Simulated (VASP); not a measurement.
# Be (P6_3/mmc) in VASP: notebook, part 2 of 2

VASP 6.6.1. Earlier steps stand in the parts before.

## 4. Single point, r2SCAN

File POSCAR:

```
Be
1.0
    2.2645998697      0.0000000000      0.0000000000
   -1.1322999349      1.9612010165      0.0000000000
    0.0000000000      0.0000000000      3.5612588026
Be
2
Direct
    0.3333333333      0.6666666667      0.2500000000
    0.6666666667      0.3333333333      0.7500000000
```

File INCAR.step1:

```
ALGO = Normal
EDIFF = 1E-4
ENCUT = 520
GGA = PE
ISMEAR = -1
LASPH = T
LCHARG = F
LREAL = F
LWAVE = T
NBANDS = 9
NELM = 60
PREC = Accurate
SIGMA = 0.1
```

File INCAR.step2:

```
ALGO = Normal
EDIFF = 1E-6
ENCUT = 520
ISIF = 2
ISMEAR = -1
ISTART = 1
LASPH = T
LCHARG = T
LELF = T
LMIXTAU = T
LREAL = F
LVHAR = T
LWAVE = F
METAGGA = R2SCAN
NBANDS = 9
NELM = 60
PREC = Accurate
SIGMA = 0.1
```

File KPOINTS:

```
k-points
0
Gamma
  23 23 13
```

Potentials or basis: VASP PAW PBE potentials, release 64 (Be).

The run is started by

```console
$ cat potpaw_PBE.64/Be/POTCAR > POTCAR
$ cp INCAR.step1 INCAR
$ mpirun -np 1 vasp_std > vasp.out
$ cp INCAR.step2 INCAR
$ mpirun -np 1 vasp_std > vasp.out
```

OUTCAR:

```text
EDIFF = 1E-6
   ENCUT = 520
   ISIF = 2
   ISMEAR = -1
   ISTART = 1
   LASPH = T
   LREAL = F
   METAGGA = R2SCAN
   NELM = 60
   PREC = Accurate

 ion  position               nearest neighbor table
   1  0.333  0.667  0.250-   2 2.21   2 2.21   2 2.21   2 2.21   2 2.21   2 2.21
   2  0.667  0.333  0.750-   1 2.21   1 2.21   1 2.21   1 2.21   1 2.21   1 2.21

  LATTYP: Found a hexagonal cell.
 ALAT       =     2.2645998697
 C/A-ratio  =     1.5725775004

  Lattice vectors:

 A1 = (   2.2645998697,   0.0000000000,   0.0000000000)
 A2 = (  -1.1322999349,   1.9612010165,   0.0000000000)
 A3 = (   0.0000000000,   0.0000000000,   3.5612588026)

Analysis of symmetry for initial positions (statically):
=====================================================================
 Subroutine PRICEL returns:
 Original cell was already a primitive cell.

 Routine SETGRP: Setting up the symmetry group for a
 hexagonal supercell.

 Subroutine GETGRP returns: Found 24 space group operations
 (whereof 12 operations were pure point group operations)
 out of a pool of 24 trial point group operations.

The static configuration has the point symmetry D_3d.
[... 169 lines left out ...]

 k-point     1 :       0.0000    0.0000    0.0000
  band No.  band energies     occupation
      1      -5.1123      2.00000
      2       2.3882      2.00000
      3       8.2096      0.00003
      4      24.4293      0.00000
      5      24.4293      0.00000
      6      27.4690      0.00000
      7      27.4690      0.00000
      8      29.8337      0.00000
      9      35.5732      0.00000
[... 265 lines left out ...]
 k-point    24 :       0.0870    0.0870    0.0000
  band No.  band energies     occupation
      1      -4.4075      2.00000
      2       3.2958      2.00000
      3       8.4260      0.00000
      4      20.3464      0.00000
      5      20.8972      0.00000
      6      27.4613      0.00000
      7      27.9257      0.00000
      8      28.1734      0.00000
      9      31.6182      0.00000

 [... further k-points ...]

------------------------ aborting loop because EDIFF is reached ----------------------------------------

  FORCE on cell =-STRESS in cart. coord.  units (eV):
  Direction    XX          YY          ZZ          XY          YZ          ZX
  --------------------------------------------------------------------------------------
  -------------------------------------------------------------------------------------
  Total       -0.0000485     -0.0000485      0.0602212      0.0000000      0.0000000      0.0000000
  in kB       -0.0049135     -0.0049135      6.1001793      0.0000000      0.0000000      0.0000000
  external PRESSURE =       2.0301174 kB  Pullay stress =       0.0000000 kB

 VOLUME and BASIS-vectors are now :
 -----------------------------------------------------------------------------
  energy-cutoff  :      520.00
  volume of cell :       15.82
      direct lattice vectors                 reciprocal lattice vectors
     2.264599870  0.000000000  0.000000000     0.441579112  0.254945819  0.000000000
    -1.132299935  1.961201017  0.000000000     0.000000000  0.509891639  0.000000000
     0.000000000  0.000000000  3.561258803     0.000000000  0.000000000  0.280799587

 POSITION                                       TOTAL-FORCE (eV/Angst)
 -----------------------------------------------------------------------------------
     -0.00000      1.30747      0.89031        -0.000000      0.000000      0.000000
      1.13230      0.65373      2.67094         0.000000     -0.000000      0.000000
 -----------------------------------------------------------------------------------
    total drift:                                0.000000     -0.000000      0.000000

  FREE ENERGIE OF THE ION-ELECTRON SYSTEM (eV)
  ---------------------------------------------------
  free  energy   TOTEN  =        -8.6852322535 eV

  energy  without entropy=       -8.6821014677  energy(sigma->0) =       -8.68366686
```

OUTCAR.step1:

```text
EDIFF = 1E-4
   ENCUT = 520
   GGA = PE
   ISMEAR = -1
   LASPH = T
   LREAL = F
[... 510 lines left out ...]
 -----------------------------------------------------------------------------------
     -0.00000      1.30747      0.89031        -0.000000      0.000000      0.000000
      1.13230      0.65373      2.67094         0.000000     -0.000000      0.000000
 -----------------------------------------------------------------------------------
    total drift:                                0.000000     -0.000000      0.000000

  FREE ENERGIE OF THE ION-ELECTRON SYSTEM (eV)
  ---------------------------------------------------
  free  energy   TOTEN  =        -7.5378332747 eV

  energy  without entropy=       -7.5344677643  energy(sigma->0) =       -7.53615052
```

OSZICAR.step1:

```text
N       E                     dE             d eps       ncg     rms          rms(c)
DAV:   1    -0.277512919518E+01   -0.27751E+01   -0.17674E+03  7128   0.363E+02
DAV:   2    -0.754612401533E+01   -0.47710E+01   -0.46739E+01 10703   0.545E+01
DAV:   3    -0.760223397007E+01   -0.56110E-01   -0.55862E-01  7987   0.389E+00
DAV:   4    -0.760233525787E+01   -0.10129E-03   -0.10128E-03  8828   0.162E-01
DAV:   5    -0.760233531727E+01   -0.59404E-07   -0.59226E-07  7888   0.380E-03    0.121E+00
DAV:   6    -0.755624544386E+01    0.46090E-01   -0.59980E-03  7718   0.774E-01    0.744E-01
DAV:   7    -0.753785484550E+01    0.18391E-01   -0.65220E-03  7689   0.806E-01    0.276E-02
DAV:   8    -0.753783327470E+01    0.21571E-04   -0.15795E-05  6940   0.320E-02
   1 F= -.75378333E+01 E0= -.75361505E+01  d E =-.336551E-02
```

It took 2.1 min on 1 thread of Intel Xeon Platinum 8488C (Sapphire Rapids), shared host; peak memory 0.16 GiB.

Results:

* Free energy: -8.6852 eV
* Pressure: 0.2 GPa
* Band gap on the k mesh: zero (bands 2 and 3 overlap by 1.48 eV)

Caveat: the PAW data sets were made with another functional, which shifts forces and pressure a little.

## 5. Single point, r2SCAN

POSCAR is that of step 4.

Edit INCAR.step1 of step 4 so:

```diff
@@ -10,3 +10,3 @@
 NBANDS = 9
-NELM = 60
+NELM = 80
 PREC = Accurate
```

File INCAR.step2:

```
ALGO = Normal
EDIFF = 1E-7
ENCUT = 520
ISIF = 2
ISMEAR = -1
ISTART = 1
LASPH = T
LCHARG = F
LMIXTAU = T
LREAL = F
LWAVE = F
METAGGA = R2SCAN
NBANDS = 9
NELM = 80
PREC = Accurate
SIGMA = 0.1
```

File KPOINTS:

```
k-points
0
Gamma
  26 26 15
```

The run is started by

```console
$ cat potpaw_PBE.64/Be/POTCAR > POTCAR
$ cp INCAR.step1 INCAR
$ mpirun -np 1 vasp_std > vasp.out
$ cp INCAR.step2 INCAR
$ mpirun -np 1 vasp_std > vasp.out
```

It took 4.6 min on 1 thread of Intel Xeon Platinum 8488C (Sapphire Rapids), shared host; peak memory 0.18 GiB.

It converged, with:

```
Free energy            : -8.6852 eV
Pressure               : 0.2 GPa
Band gap on the k mesh : zero (bands 2 and 3 overlap by 1.83 eV)
```

Stress tensor (GPa, compression positive):
```
-0.26  0.00  0.00
 0.00 -0.26  0.00
 0.00  0.00  1.06
```

Levels at points of the mesh, in eV from the Fermi level:
| k point | band 1 | band 2 | band 3 | band 4 | band 5 | band 6 |
| --- | --- | --- | --- | --- | --- | --- |
| (0.00, 0.00, 0.00) | -12.30 | -4.80 | 1.03 | 17.25 | 17.25 | 20.29 |
| (0.50, 0.00, 0.00) | -5.46 | -3.43 | 3.87 | 6.72 | 7.16 | 10.13 |

Caveat: the PAW data sets were made with another functional, which shifts forces and pressure a little.

## 6. Summary

| k mesh | smearing | gap on the mesh (eV) | pressure (GPa) |
| --- | --- | --- | --- |
| 16 × 16 × 9 | methfessel-paxton 0.3 eV | none | 0.2 |
| 17 × 17 × 9 | fermi-dirac 0.1 eV | none | 0.2 |
| 23 × 23 × 13 | fermi-dirac 0.1 eV | none | 0.2 |
| 26 × 26 × 15 | fermi-dirac 0.1 eV | none | 0.2 |

Alike in all rows: task single point; level r2SCAN; potentials or basis VASP PAW PBE potentials, release 64 (Be); no spin polarisation; cell as given; cutoff (eV) 520.

Caveats: the PAW data sets were made with another functional, which shifts forces and pressure a little.

Absolute energies hang on the potentials; compare differences alone.
